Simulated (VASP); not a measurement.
# LiBr (Fm-3m) in VASP: a series of runs, part 2 of 2

VASP 6.6.1.

### 3 Single point, LDA

This run uses another cell than the first one, of 19.98 Å³/atom.

INCAR

```
SYSTEM = LiBr
PREC = Accurate
ENCUT = 750
EDIFF = 1E-6
ISMEAR = -1
SIGMA = 0.05
LREAL = .FALSE.
LASPH = .TRUE.
NELM = 120
ALGO = Normal
ISIF = 2
LWAVE = .FALSE.
LCHARG = .FALSE.
GGA = CA
NBANDS = 12
GGA_COMPAT = .FALSE.
```

KPOINTS

```
Automatic mesh
0
G
  8 8 8
  0 0 0
```

POSCAR

```
LiBr
1.0
    0.0000000000      2.7134744969      2.7134744969
    2.7134744969      0.0000000000      2.7134744969
    2.7134744969      2.7134744969      0.0000000000
Br Li
1 1
Direct
    0.5000000000      0.5000000000      0.5000000000
    0.0000000000      0.0000000000      0.0000000000
```

Potentials or basis: VASP PAW LDA potentials, release 64 (Br, Li_sv).

Launch:

```bash
> cat potpaw_LDA.64/Br/POTCAR potpaw_LDA.64/Li_sv/POTCAR > POTCAR
> mpirun -np 1 vasp_std > vasp.out
```

OUTCAR:

```text
SYSTEM = LiBr
   PREC = Accurate
   ENCUT = 750
   EDIFF = 1E-6
   ISMEAR = -1
   LREAL = .FALSE.
   LASPH = .TRUE.
   NELM = 120
   ISIF = 2
   GGA = CA

 ion  position               nearest neighbor table
   1  0.500  0.500  0.500-
   2  0.000  0.000  0.000-

  LATTYP: Found a face centered cubic cell.
 ALAT       =     5.4269489938

  Lattice vectors:

 A1 = (   0.0000000000,   2.7134744969,   2.7134744969)
 A2 = (   2.7134744969,   0.0000000000,   2.7134744969)
 A3 = (   2.7134744969,   2.7134744969,   0.0000000000)

Analysis of symmetry for initial positions (statically):
=====================================================================
 Subroutine PRICEL returns:
 Original cell was already a primitive cell.

 Routine SETGRP: Setting up the symmetry group for a
 face centered cubic supercell.

 Subroutine GETGRP returns: Found 48 space group operations
 (whereof 48 operations were pure point group operations)
 out of a pool of 48 trial point group operations.

The static configuration has the point symmetry O_h .

Analysis of symmetry for dynamics (positions and initial velocities):
=====================================================================
 Subroutine PRICEL returns:
 Original cell was already a primitive cell.

 Routine SETGRP: Setting up the symmetry group for a
 face centered cubic supercell.

 Subroutine GETGRP returns: Found 48 space group operations
 (whereof 48 operations were pure point group operations)
 out of a pool of 48 trial point group operations.

The dynamic configuration has the point symmetry O_h .

 Subroutine INISYM returns: Found 48 space group operations
 (whereof 48 operations are pure point group operations),
 and found     1 'primitive' translations

----------------------------------------------------------------------------------------

                                     Primitive cell

  volume of cell :      39.9583

  direct lattice vectors                    reciprocal lattice vectors
     0.000000000  2.713474497  2.713474497    -0.184265598  0.184265598  0.184265598
     2.713474497  0.000000000  2.713474497     0.184265598 -0.184265598  0.184265598
     2.713474497  2.713474497  0.000000000     0.184265598  0.184265598 -0.184265598

  length of vectors
     3.837432435  3.837432435  3.837432435     0.319157377  0.319157377  0.319157377

  position of ions in fractional coordinates (direct lattice)
     0.500000000  0.500000000  0.500000000
     0.000000000  0.000000000  0.000000000

  ion indices of the primitive-cell ions
   primitive index   ion index
                 1           1
                 2           2

----------------------------------------------------------------------------------------

 KPOINTS: Automatic mesh

Automatic generation of k-mesh.
 Grid dimensions read from file:
 generate k-points for:    8    8    8

 Generating k-lattice:

  Cartesian coordinates                     Fractional coordinates (reciprocal lattice)
    -0.023033200  0.023033200  0.023033200     0.125000000  0.000000000  0.000000000
     0.023033200 -0.023033200  0.023033200     0.000000000  0.125000000  0.000000000
     0.023033200  0.023033200 -0.023033200     0.000000000  0.000000000  0.125000000

  Length of vectors
     0.039894672  0.039894672  0.039894672

  Shift w.r.t. Gamma in fractional coordinates (k-lattice)
     0.000000000  0.000000000  0.000000000

 Subroutine IBZKPT returns following result:
 ===========================================

 Found     29 irreducible k-points:

 Following reciprocal coordinates:
            Coordinates               Weight
  0.000000  0.000000  0.000000      1.000000
  0.125000  0.000000  0.000000      8.000000
  0.250000  0.000000  0.000000      8.000000
  0.375000  0.000000  0.000000      8.000000
  0.500000  0.000000  0.000000      4.000000
  0.125000  0.125000  0.000000      6.000000
[... 16 lines left out ...]
  0.500000  0.250000  0.125000     48.000000
 -0.375000  0.250000  0.125000     24.000000
 [... further k-points ...]
   k-points           NKPTS =     29   k-points in BZ     NKDIM =     29   number of bands    NBANDS=     12
   number of dos      NEDOS =    301   number of ions     NIONS =      2
   total plane-waves  NPLWV =  46656
   dimension x,y,z NGX =    36 NGY =   36 NGZ =   36
   dimension x,y,z NGXF=    72 NGYF=   72 NGZF=   72
   ions per type =               1   1
   NGX,Y,Z   is equivalent  to a cutoff of  15.60, 15.60, 15.60 a.u.
   NGXF,Y,Z  is equivalent  to a cutoff of  31.19, 31.19, 31.19 a.u.
 SYSTEM =  LiBr
   PREC   = accura    normal or accurate (medium, high low for compatibility)
   ISTART =      0    job   : 0-new  1-cont  2-samecut
   ICHARG =      2    charge: 1-file 2-atom 10-const
   ISPIN  =      1    spin polarized calculation?
   LNONCOLLINEAR =      F non collinear calculations
   LSORBIT =      F    spin-orbit coupling
   LASPH  =      T    aspherical Exc in radial PAW
   ENCUT  =  750.0 eV  55.12 Ry    7.42 a.u.   8.57  8.57  8.57*2*pi/ulx,y,z
   NELM   =    120;   NELMIN=  2; NELMDL= -5     # of ELM steps
   EDIFF  = 0.1E-05   stopping-criterion for ELM
   LREAL  =      F    real-space projection
   EDIFFG = 0.1E-04   stopping-criterion for IOM
   NSW    =      0    number of steps for IOM
   IBRION =     -1    ionic relax: 0-MD 1-quasi-New 2-CG
   NFREE  =      0    steps in history (QN), initial steepest desc. (CG)
   ISIF   =      2    stress and relaxation
   ISYM   =      2    0-nonsym 1-usesym 2-fastsym
   POTIM  = 0.5000    time-step for ionic-motion
   TEBEG  =    0.0;   TEEND  =   0.0 temperature during run
   PSTRESS=    0.0 pullay stress
   NELECT =      10.0000    total number of electrons
   NUPDOWN=      -1.0000    fix difference up-down
   EMIN   =  10.00;   EMAX   =-10.00  energy-range for DOS
   EFERMI =   0.00;   METHOD = LEGACY
   ISMEAR =    -1;   SIGMA  =   0.05  broadening in eV -4-tet -1-fermi 0-gaus
   EFERMI_NEDOS =   21; number of points for ismear=-14 and -15
   IALGO  =     38    algorithm
   IMIX   =      4    mixing-type and parameters
     AMIX     =   0.40;   BMIX     =  1.00
     AMIX_MAG =   1.60;   BMIX_MAG =  1.00
  volume/ion in A,a.u.               =      19.98       134.83
  Fermi-wavevector in a.u.,A,eV,Ry     =   1.031666  1.949566 14.481151  1.064335
  Thomas-Fermi vector in A             =   2.165825
   LORBIT       =      0    0 simple, 1 ext, 2 COOP (PROOUT), +10 PAW based schemes
   GGA     = CA    functional components
   LHFCALC =     F    Hartree Fock is set to
   AEXX    =    0.0000 exact exchange contribution
   IVDW    =     0    specifies the selected vdW correction
   LEPSILON=     F    determine dielectric tensor
   LRPA    =     F    only Hartree local field effects (RPA)
 non-spin polarized calculation
  energy-cutoff  :      750.00
  volume of cell :       39.96
 maximum number of plane-waves:      1892
 NGX is ok and might be reduce to    36
   NGX = 17   NGY = 17   NGZ = 17

 number of electron      10.0000001 magnetization

 Free energy of the ion-electron system (eV)
  ---------------------------------------------------
  ext. energy  EPLUGINS =         0.00000000
  ---------------------------------------------------
  free energy    TOTEN  =        -7.35674494 eV

  energy without entropy =       -7.35674494  energy(sigma->0) =       -7.35674494

 E-fermi :   1.6787     XC(G=0):  -8.9562

 val. band max:        0.5827484344   @ k =   0.0000   0.0000   0.0000
 cond. band min:       5.4262261020   @ k =   0.0000   0.0000   0.0000
 fundamental gap:      4.8434776677
 Fermi energy:         1.6786553910

 k-point     1 :       0.0000    0.0000    0.0000
  band No.  band energies     occupation
      1     -42.6926      2.00000
      2     -13.0196      2.00000
      3       0.5827      2.00000
      4       0.5827      2.00000
      5       0.5827      2.00000
      6       5.4262      0.00000
      7      10.9694      0.00000
      8      10.9694      0.00000
      9      10.9694      0.00000
     10      12.6936      0.00000
     11      12.6936      0.00000
     12      12.6936      0.00000
[... 331 lines left out ...]
 k-point    24 :      -0.3750    0.2500    0.1250
  band No.  band energies     occupation
      1     -42.6909      2.00000
      2     -12.3897      2.00000
      3      -2.2381      2.00000
      4      -0.8981      2.00000
      5      -0.0836      2.00000
      6       7.4580      0.00000
      7       8.3361      0.00000
      8       9.6766      0.00000
      9      11.3105      0.00000
     10      14.1082      0.00000
     11      14.5291      0.00000
     12      17.3214      0.00000

 [... further k-points ...]

------------------------ aborting loop because EDIFF is reached ----------------------------------------

  FORCE on cell =-STRESS in cart. coord.  units (eV):
  Direction    XX          YY          ZZ          XY          YZ          ZX
  --------------------------------------------------------------------------------------
  -------------------------------------------------------------------------------------
  Total       -0.4751518     -0.4751518     -0.4751518     -0.0000000     -0.0000000      0.0000000
  in kB      -19.0517873    -19.0517873    -19.0517873     -0.0000000     -0.0000000      0.0000000
  external PRESSURE =     -19.0517873 kB  Pullay stress =       0.0000000 kB

 VOLUME and BASIS-vectors are now :
 -----------------------------------------------------------------------------
  energy-cutoff  :      750.00
  volume of cell :       39.96
      direct lattice vectors                 reciprocal lattice vectors
     0.000000000  2.713474497  2.713474497    -0.184265598  0.184265598  0.184265598
     2.713474497  0.000000000  2.713474497     0.184265598 -0.184265598  0.184265598
     2.713474497  2.713474497  0.000000000     0.184265598  0.184265598 -0.184265598

 POSITION                                       TOTAL-FORCE (eV/Angst)
 -----------------------------------------------------------------------------------
      2.71347      2.71347      2.71347        -0.000000     -0.000000      0.000000
      0.00000      0.00000      0.00000         0.000000      0.000000     -0.000000
 -----------------------------------------------------------------------------------
    total drift:                                0.000000      0.000000      0.000000

  FREE ENERGIE OF THE ION-ELECTRON SYSTEM (eV)
  ---------------------------------------------------
  free  energy   TOTEN  =        -7.3567449442 eV

  energy  without entropy=       -7.3567449441  energy(sigma->0) =       -7.35674494
```

OSZICAR:

```text
N       E                     dE             d eps       ncg     rms          rms(c)
DAV:   1     0.457631285136E+02    0.45763E+02   -0.48917E+03   696   0.982E+02
DAV:   2    -0.435619525231E+01   -0.50119E+02   -0.48211E+02   856   0.151E+02
DAV:   3    -0.730847713603E+01   -0.29523E+01   -0.29371E+01   932   0.375E+01
DAV:   4    -0.739615830591E+01   -0.87681E-01   -0.87638E-01   916   0.621E+00
DAV:   5    -0.739757000894E+01   -0.14117E-02   -0.14117E-02   924   0.683E-01    0.200E+00
DAV:   6    -0.736262625444E+01    0.34944E-01   -0.47667E-02   896   0.945E-01    0.123E+00
DAV:   7    -0.735680209243E+01    0.58242E-02   -0.24056E-02  1012   0.740E-01    0.407E-01
DAV:   8    -0.735674853136E+01    0.53561E-04   -0.19315E-03   868   0.264E-01    0.551E-02
DAV:   9    -0.735674044314E+01    0.80882E-05   -0.72590E-05   908   0.530E-02    0.179E-02
DAV:  10    -0.735674502191E+01   -0.45788E-05   -0.45909E-06   820   0.144E-02    0.512E-03
DAV:  11    -0.735674494415E+01    0.77755E-07   -0.75987E-07   492   0.552E-03
   1 F= -.73567449E+01 E0= -.73567449E+01  d E =-.343338E-10
```

It took 54 s on 1 thread of Intel Xeon 8259CL, shared host; peak memory 0.14 GiB.

Results:

| Property | Result |
| --- | --- |
| Free energy | -7.3567 eV |
| Pressure | -1.9 GPa |
| Band gap on the k mesh | 4.84 eV |

As with any semilocal functional, this LDA gap is likely too small.

### 4 Single point, LDA

This run uses another cell than the first one, of 21.23 Å³/atom.

INCAR

```
SYSTEM = LiBr
ALGO = Normal
EDIFF = 1E-6
ENCUT = 750
GGA_COMPAT = .False.
ISIF = 2
ISMEAR = -1
LASPH = .True.
LCHARG = .False.
LREAL = .False.
LWAVE = .False.
NBANDS = 12
NELM = 120
PREC = Accurate
SIGMA = 0.05
```

KPOINTS

```
k-points
0
Gamma
  8 8 8
  0 0 0
```

POSCAR

```
LiBr
1.0
    0.0000000000      2.7688667561      2.7688667561
    2.7688667561      0.0000000000      2.7688667561
    2.7688667561      2.7688667561      0.0000000000
Br Li
1 1
Direct
    0.5000000000      0.5000000000      0.5000000000
    0.0000000000      0.0000000000      0.0000000000
```

Potentials or basis: VASP PAW LDA potentials, release 64 (Br, Li_sv).

Launch:

```bash
> cat potpaw_LDA.64/Br/POTCAR potpaw_LDA.64/Li_sv/POTCAR > POTCAR
> mpirun -np 1 vasp_std > vasp.out
```

OUTCAR:

```text
SYSTEM = LiBr
   EDIFF = 1E-6
   ENCUT = 750
   ISIF = 2
   ISMEAR = -1
   LASPH = .True.
   LREAL = .False.
   NELM = 120
   PREC = Accurate

 ion  position               nearest neighbor table
   1  0.500  0.500  0.500-
   2  0.000  0.000  0.000-

  LATTYP: Found a face centered cubic cell.
 ALAT       =     5.5377335122

  Lattice vectors:

 A1 = (   0.0000000000,   2.7688667561,   2.7688667561)
 A2 = (   2.7688667561,   0.0000000000,   2.7688667561)
 A3 = (   2.7688667561,   2.7688667561,   0.0000000000)

Analysis of symmetry for initial positions (statically):
=====================================================================
 Subroutine PRICEL returns:
 Original cell was already a primitive cell.

 Routine SETGRP: Setting up the symmetry group for a
 face centered cubic supercell.

 Subroutine GETGRP returns: Found 48 space group operations
 (whereof 48 operations were pure point group operations)
 out of a pool of 48 trial point group operations.

The static configuration has the point symmetry O_h .

Analysis of symmetry for dynamics (positions and initial velocities):
=====================================================================
 Subroutine PRICEL returns:
 Original cell was already a primitive cell.

 Routine SETGRP: Setting up the symmetry group for a
 face centered cubic supercell.

 Subroutine GETGRP returns: Found 48 space group operations
 (whereof 48 operations were pure point group operations)
 out of a pool of 48 trial point group operations.

The dynamic configuration has the point symmetry O_h .

 Subroutine INISYM returns: Found 48 space group operations
 (whereof 48 operations are pure point group operations),
 and found     1 'primitive' translations

----------------------------------------------------------------------------------------

                                     Primitive cell

  volume of cell :      42.4557

  direct lattice vectors                    reciprocal lattice vectors
     0.000000000  2.768866756  2.768866756    -0.180579293  0.180579293  0.180579293
[... 115 lines left out ...]
   LEPSILON=     F    determine dielectric tensor
   LRPA    =     F    only Hartree local field effects (RPA)
 non-spin polarized calculation
  energy-cutoff  :      750.00
  volume of cell :       42.46
 maximum number of plane-waves:      2006
   NGX = 17   NGY = 17   NGZ = 17

 number of electron      10.0000000 magnetization

 Free energy of the ion-electron system (eV)
  ---------------------------------------------------
  ext. energy  EPLUGINS =         0.00000000
  ---------------------------------------------------
  free energy    TOTEN  =        -7.31686185 eV

  energy without entropy =       -7.31686185  energy(sigma->0) =       -7.31686185

 E-fermi :   1.3929     XC(G=0):  -8.7090

 val. band max:        0.1415972436   @ k =   0.0000   0.0000   0.0000
 cond. band min:       4.7160292031   @ k =   0.0000   0.0000   0.0000
 fundamental gap:      4.5744319595
 Fermi energy:         1.3929144438

 k-point     1 :       0.0000    0.0000    0.0000
  band No.  band energies     occupation
      1     -43.2158      2.00000
      2     -13.2532      2.00000
      3       0.1416      2.00000
      4       0.1416      2.00000
      5       0.1416      2.00000
      6       4.7160      0.00000
      7      10.4745      0.00000
      8      10.4745      0.00000
      9      10.4745      0.00000
     10      11.9935      0.00000
     11      11.9935      0.00000
     12      11.9935      0.00000
[... 331 lines left out ...]
 k-point    24 :      -0.3750    0.2500    0.1250
  band No.  band energies     occupation
      1     -43.2145      2.00000
      2     -12.7148      2.00000
      3      -2.4345      2.00000
      4      -1.1921      2.00000
      5      -0.4571      2.00000
      6       6.9160      0.00000
      7       7.8074      0.00000
      8       9.0988      0.00000
      9      10.4893      0.00000
     10      13.4103      0.00000
     11      13.7477      0.00000
     12      16.5113      0.00000

 [... further k-points ...]

------------------------ aborting loop because EDIFF is reached ----------------------------------------

  FORCE on cell =-STRESS in cart. coord.  units (eV):
  Direction    XX          YY          ZZ          XY          YZ          ZX
  --------------------------------------------------------------------------------------
  -------------------------------------------------------------------------------------
  Total       -0.8488117     -0.8488117     -0.8488117     -0.0000000      0.0000000      0.0000000
  in kB      -32.0321284    -32.0321284    -32.0321284     -0.0000000      0.0000000      0.0000000
  external PRESSURE =     -32.0321284 kB  Pullay stress =       0.0000000 kB

 VOLUME and BASIS-vectors are now :
 -----------------------------------------------------------------------------
  energy-cutoff  :      750.00
  volume of cell :       42.46
      direct lattice vectors                 reciprocal lattice vectors
     0.000000000  2.768866756  2.768866756    -0.180579293  0.180579293  0.180579293
     2.768866756  0.000000000  2.768866756     0.180579293 -0.180579293  0.180579293
     2.768866756  2.768866756  0.000000000     0.180579293  0.180579293 -0.180579293

 POSITION                                       TOTAL-FORCE (eV/Angst)
 -----------------------------------------------------------------------------------
      2.76887      2.76887      2.76887        -0.000000     -0.000000     -0.000000
      0.00000      0.00000      0.00000         0.000000      0.000000      0.000000
 -----------------------------------------------------------------------------------
    total drift:                                0.000000      0.000000      0.000000

  FREE ENERGIE OF THE ION-ELECTRON SYSTEM (eV)
  ---------------------------------------------------
  free  energy   TOTEN  =        -7.3168618535 eV

  energy  without entropy=       -7.3168618535  energy(sigma->0) =       -7.31686185
```

It took 53 s on 1 thread of Intel Xeon 8259CL, shared host; peak memory 0.15 GiB.

Results:

- Free energy: -7.3169 eV
- Pressure: -3.2 GPa
- Band gap on the k mesh: 4.57 eV

Caveat: the cell stands under tension.

### 5 The runs side by side

```csv
cell,gap on the mesh (eV),pressure (GPa)
"a = 3.811 Å, angles 60.0°, 2 atoms",4.94,-1.4
"a = 3.837 Å, angles 60.0°, 2 atoms",4.84,-1.9
"a = 3.916 Å, angles 60.0°, 2 atoms",4.57,-3.2
```

Alike in all rows: task single point; level LDA; potentials or basis VASP PAW LDA potentials, release 64 (Br, Li_sv); no spin polarisation; k mesh 8 × 8 × 8; cutoff (eV) 750; smearing fermi-dirac 0.05 eV.

Caveats: the cell stands under tension (at least some runs).

Absolute energies hang on the potentials; compare differences alone.
